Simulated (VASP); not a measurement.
Here is a VASP 6.6.1 calculation.

INCAR

```
  ALGO = Normal
  DIPOL = 0.5 0.5 0.303
  EDIFF = 1E-6
  ENCUT = 520
  GGA = PS
  IDIPOL = 3
  ISIF = 2
  ISMEAR = -1
  LASPH = True
  LCHARG = False
  LDIPOL = True
  LREAL = False
  LWAVE = False
  NBANDS = 20
  NELM = 60
  PREC = Accurate
  SIGMA = 0.02
```

File KPOINTS:

```
k-points
0
Gamma
  12 12 1
```

File POSCAR:

```
MoSeO
1.0
    3.0360824212      0.0000000000      0.0000000000
   -1.5180412106      2.6293245048      0.0000000000
    0.0000000000      0.0000000000     29.7142257640
Mo O Se
1 1 1
Direct
    0.0000000000      0.0000000000      0.3115416398
    0.3333333333      0.6666666667      0.3471428713
    0.6666666667      0.3333333333      0.2499711683
```

Potentials or basis: VASP PAW PBE potentials, release 64 (Mo_sv, O, Se).

Launch:

```bash
$ cat potpaw_PBE.64/Mo_sv/POTCAR potpaw_PBE.64/O/POTCAR potpaw_PBE.64/Se/POTCAR > POTCAR
$ mpirun -np 1 vasp_std > vasp.out
```

Task: Estimate the band gap on the k mesh.

Result: 0.07 eV.

Task: Estimate the largest force.

Result: 0.051 eV/Å.

Forces on the atoms (eV/Å):
```
Mo   0.000  0.000  0.012
O    0.000  0.000  0.039
Se   0.000  0.000 -0.051
```

Caveat: the PAW data sets were made with another functional, which shifts forces and pressure a little.

The PBEsol single point behind this (3 atoms in its input) took 64 s of wall time on one MPI rank of Intel Xeon 6975P-C (Granite Rapids). The host was shared, so the time is rough.
